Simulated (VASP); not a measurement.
# WC (P-6m2) in VASP: further runs, part 2 of 2

VASP 6.6.1.

## 3. Electric field gradients, PBE (10.51 Å³/atom)

This run uses another cell than the first one, of 10.51 Å³/atom.

INCAR reads:

```
SYSTEM = WC
ALGO = Normal
EDIFF = 1E-8
ENCUT = 1000
GGA = PE
GGA_COMPAT = .FALSE.
ISIF = 2
ISMEAR = -1
LASPH = .TRUE.
LCHARG = .FALSE.
LEFG = .TRUE.
LREAL = .FALSE.
LWAVE = .FALSE.
NBANDS = 16
NELM = 120
PREC = Accurate
SIGMA = 0.05
```

KPOINTS reads:

```
k-points
0
G
  14 14 13
  0 0 0
```

POSCAR reads:

```
WC
1.0
    2.9197106146      0.0000000000      0.0000000000
   -1.4598553073      2.5285435639      0.0000000000
    0.0000000000      0.0000000000      2.8477356453
W C
1 1
Direct
    0.0000000000      0.0000000000      0.0000000000
    0.6666666667      0.3333333333      0.5000000000
```

Potentials or basis: VASP PAW PBE potentials, release 64 (W_sv, C_h).

The run is started by

```bash
$ cat potpaw_PBE.64/W_sv/POTCAR potpaw_PBE.64/C_h/POTCAR > POTCAR
$ mpirun -np 1 vasp_std > vasp.out
```

OUTCAR:

```text
SYSTEM = WC
   EDIFF = 1E-8
   ENCUT = 1000
   GGA = PE
   ISIF = 2
   ISMEAR = -1
   LASPH = .TRUE.
   LREAL = .FALSE.
   NELM = 120
   PREC = Accurate

 ion  position               nearest neighbor table
   1  0.000  0.000  0.000-   2 2.21   2 2.21   2 2.21   2 2.21   2 2.21   2 2.21
   2  0.667  0.333  0.500-   1 2.21   1 2.21   1 2.21   1 2.21   1 2.21   1 2.21

  LATTYP: Found a hexagonal cell.
 ALAT       =     2.9197106146
 C/A-ratio  =     0.9753485948

  Lattice vectors:

 A1 = (   2.9197106146,   0.0000000000,   0.0000000000)
 A2 = (  -1.4598553073,   2.5285435639,   0.0000000000)
 A3 = (   0.0000000000,   0.0000000000,   2.8477356453)

Analysis of symmetry for initial positions (statically):
=====================================================================
 Subroutine PRICEL returns:
 Original cell was already a primitive cell.

 Routine SETGRP: Setting up the symmetry group for a
 hexagonal supercell.

 Subroutine GETGRP returns: Found 12 space group operations
 (whereof 12 operations were pure point group operations)
 out of a pool of 24 trial point group operations.

The static configuration has the point symmetry D_3h.

Analysis of symmetry for dynamics (positions and initial velocities):
=====================================================================
 Subroutine PRICEL returns:
 Original cell was already a primitive cell.

 Routine SETGRP: Setting up the symmetry group for a
 hexagonal supercell.

 Subroutine GETGRP returns: Found 12 space group operations
 (whereof 12 operations were pure point group operations)
 out of a pool of 24 trial point group operations.

[... 159 lines left out ...]
      4     -26.6955      2.00000
      5      -3.1301      2.00000
      6       6.9830      2.00000
[... 433 lines left out ...]
      3     -27.1708      2.00000
      4     -26.6728      2.00000
      5       0.8554      2.00000
      6       4.6845      2.00000
[... 8 lines left out ...]
     15      26.2029      0.00000
     16      27.2574      0.00000

 [... further k-points ...]

------------------------ aborting loop because EDIFF is reached ----------------------------------------

  FORCE on cell =-STRESS in cart. coord.  units (eV):
  Direction    XX          YY          ZZ          XY          YZ          ZX
  --------------------------------------------------------------------------------------
  -------------------------------------------------------------------------------------
  Total        0.2076387      0.2076387      0.1847304      0.0000000     -0.0000000      0.0000000
  in kB       15.8237345     15.8237345     14.0779379      0.0000000     -0.0000000      0.0000000
  external PRESSURE =      15.2418023 kB  Pullay stress =       0.0000000 kB

 VOLUME and BASIS-vectors are now :
 -----------------------------------------------------------------------------
  energy-cutoff  :     1000.00
  volume of cell :       21.02
      direct lattice vectors                 reciprocal lattice vectors
     2.919710615  0.000000000  0.000000000     0.342499697  0.197742292  0.000000000
    -1.459855307  2.528543564  0.000000000     0.000000000  0.395484584  0.000000000
     0.000000000  0.000000000  2.847735645     0.000000000  0.000000000  0.351156190

 POSITION                                       TOTAL-FORCE (eV/Angst)
 -----------------------------------------------------------------------------------
      0.00000      0.00000      0.00000        -0.000000      0.000000      0.000000
      1.45986      0.84285      1.42387         0.000000     -0.000000      0.000000
 -----------------------------------------------------------------------------------
    total drift:                               -0.000000      0.000000      0.000000

  FREE ENERGIE OF THE ION-ELECTRON SYSTEM (eV)
  ---------------------------------------------------
  free  energy   TOTEN  =       -22.4566764512 eV

  energy  without entropy=      -22.4542344416  energy(sigma->0) =      -22.45545545

 Electric field gradients (V/A^2)
---------------------------------------------------------------------
 ion       V_xx      V_yy      V_zz      V_xy      V_xz      V_yz
---------------------------------------------------------------------
   1      66.124    66.123  -132.247    -0.000     0.000     0.000
   2       0.079     0.079    -0.158     0.000     0.000     0.000
---------------------------------------------------------------------

 Electric field gradients after diagonalization (V/A^2)
 (convention: |V_zz| > |V_xx| > |V_yy|)
----------------------------------------------------------------------
 ion       V_xx      V_yy      V_zz     asymmetry (V_yy - V_xx)/ V_zz
----------------------------------------------------------------------
   1      66.124    66.123  -132.247       0.000
   2       0.079     0.079    -0.158       0.001
----------------------------------------------------------------------

           NMR quadrupolar parameters

 Cq : quadrupolar parameter    Cq=e*Q*V_zz/h
 eta: asymmetry parameters     (V_yy - V_xx)/ V_zz
 Q  : nuclear electric quadrupole moment in mb (millibarn)
----------------------------------------------------------------------
 ion       Cq(MHz)       eta       Q (mb)
----------------------------------------------------------------------
   1      -0.320       0.000       1.000
   2      -0.000       0.001       1.000
----------------------------------------------------------------------
```

OSZICAR:

```text
N       E                     dE             d eps       ncg     rms          rms(c)
DAV:   1     0.156320923797E+03    0.15632E+03   -0.13896E+04  5376   0.200E+03
DAV:   2    -0.196794253697E+02   -0.17600E+03   -0.16991E+03  6512   0.452E+02
DAV:   3    -0.254810743399E+02   -0.58016E+01   -0.57520E+01  5936   0.706E+01
DAV:   4    -0.255251473761E+02   -0.44073E-01   -0.44065E-01  7136   0.680E+00
DAV:   5    -0.255254339660E+02   -0.28659E-03   -0.28659E-03  5976   0.556E-01    0.316E+01
DAV:   6    -0.225396421708E+02    0.29858E+01   -0.57510E+00  7656   0.259E+01    0.814E+00
DAV:   7    -0.224839629994E+02    0.55679E-01   -0.46685E-01  5520   0.544E+00    0.598E+00
DAV:   8    -0.224581337329E+02    0.25829E-01   -0.76314E-02  6120   0.254E+00    0.107E+00
DAV:   9    -0.224567167352E+02    0.14170E-02   -0.35121E-03  5928   0.514E-01    0.116E-01
DAV:  10    -0.224566770442E+02    0.39691E-04   -0.39634E-04  6528   0.228E-01    0.438E-02
DAV:  11    -0.224566779393E+02   -0.89513E-06   -0.15163E-05  6176   0.383E-02    0.106E-02
DAV:  12    -0.224566765704E+02    0.13689E-05   -0.37593E-06  6360   0.184E-02    0.984E-04
DAV:  13    -0.224566764977E+02    0.72776E-07   -0.20783E-07  6216   0.421E-03    0.658E-04
DAV:  14    -0.224566764527E+02    0.44984E-07   -0.40470E-09  4712   0.587E-04    0.791E-05
DAV:  15    -0.224566764512E+02    0.14566E-08   -0.20471E-10  2968   0.164E-04
   1 F= -.22456676E+02 E0= -.22455455E+02  d E =-.244201E-02
```

stdout:

```text
POSCAR found type information on POSCAR W C
 POSCAR found :  2 types and       2 ions
 scaLAPACK will be used
 LDA part: xc-table for (Slater+PW92), standard interpolation
 POSCAR, INCAR and KPOINTS ok, starting setup
 FFT: planning ... GRIDC
 FFT: planning ... GRID_SOFT
 FFT: planning ... GRID
 WAVECAR not read
 entering main loop
ion   1

ion   2
```

Run time: 3.5 min. Hardware: 1 thread of Intel Xeon Platinum 8375C at 2.90GHz (Ice Lake), shared host; peak memory 0.29 GiB.

Results:

```yaml
Free_energy: -22.4567 eV
Pressure: 1.5 GPa
Band_gap_on_the_k_mesh: zero (bands 9 and 10 overlap by 1.28 eV)
Largest_electric_field_gradient_by_atom: W -132.2; C -0.2 V/Å²
```

Stress tensor (GPa, compression positive):
```
1.58 0.00 0.00
0.00 1.58 0.00
0.00 0.00 1.41
```

Electric field gradients, principal values (V/Å²):
| atom | least | middle | greatest (by size) |
| --- | --- | --- | --- |
| 1 W | 66.123 | 66.124 | -132.247 |
| 2 C | 0.079 | 0.079 | -0.158 |

Caveat: without QUAD_EFG the Cq values of the log hold for a quadrupole moment of 1 mb, not for the nuclei; spin-orbit coupling is left out, which moves the levels of the heavy elements.
